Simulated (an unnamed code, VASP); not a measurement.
## CuAu: VASP beside the unnamed code

File INCAR:

```
PREC = Accurate
ENCUT = 520
EDIFF = 1E-6
ISMEAR = 0
SIGMA = 0.15
LREAL = F
LASPH = T
NELM = 60
ALGO = Fast
ISIF = 2
LWAVE = F
LCHARG = T
GGA = PS
LELF = T
LVHAR = T
NBANDS = 18
```

Contents of KPOINTS:

```
regular mesh
0
Gamma
  18 18 14
```

The input POSCAR:

```
CuAu
1.0
    2.7160000000      0.0000000000      0.0000000000
    0.0000000000      2.7160000000      0.0000000000
    0.0000000000      0.0000000000      3.6700000000
Cu Au
1 1
Direct
    0.5000000000      0.5000000000      0.5000000000
    0.0000000000      0.0000000000      0.0000000000
```

Input for the unnamed code:

```yaml
crystal:
  lattice:
    - [2.716, 0.0, 0.0]
    - [0.0, 2.716, 0.0]
    - [0.0, 0.0, 3.67]
  atoms:
    - { symbol: Cu, position: [0.5, 0.5, 0.5] }
    - { symbol: Au, position: [0.0, 0.0, 0.0] }
basis:
  ecutwfc: 420
kpoints:
  mp_grid: { grid: [18, 18, 14] }
hamiltonian:
  xc: pbesol
scf:
  occupations: { method: gaussian, width: 0.15 }
output:
  forces: true
  stress: true
  eigenvalues: true
```

Change from the starting cell: strain -0.030 along x and y, +0.000 along z, atoms carried along.

Alike in both runs: task single point; functional PBEsol; k mesh 18 × 18 × 14; occupations gaussian, width 0.15 eV; no spin polarisation.

|  | VASP | unnamed code |
| --- | --- | --- |
| version | VASP 6.6.1 | unnamed code |
| potentials or method | VASP PAW PBE potentials, release 64 (Cu, Au) | scalar-relativistic, plane waves, PAW |
| plane-wave cutoff (eV) | 520 | 420 |
| valence electrons in the cell | 22 | 38 |

The unnamed code gave:

| Property | Result |
| --- | --- |
| gap on the k mesh at the Fermi level (eV) | none |
| pressure (GPa) | 9.9 |
| traceless stress, the component that is largest in VASP (GPa) | -1.99 |

Task: What did VASP give for the same quantities?

Result: gap on the k mesh at the Fermi level (eV): none; pressure (GPa): 9.8; traceless stress, the component that is largest in VASP (GPa): -1.89.

VASP's potentials were made for PBE, not for PBEsol. A gap of «none» marks a metal or a gap that the smearing closes. With one functional, cell and mesh, what is left measures potentials, basis and numerics. VASP's potentials hold 22 valence electrons a cell and the unnamed code's 38, so a difference there can come from the potentials and not from the codes.

Neither program's run includes spin-orbit coupling.

Run times:

- unnamed code: 11 s of wall time on 1 thread of an Arm Neoverse V2, started by `dft run input.yaml --threads 1 --pin off --max-ram 2560MiB --backend cpu --events-out ev --progress --plain --runs-dir out`.

Each run was timed once on a host shared with other jobs, which can slow it. A time includes anything else that the run computed. The unnamed code was a development build.
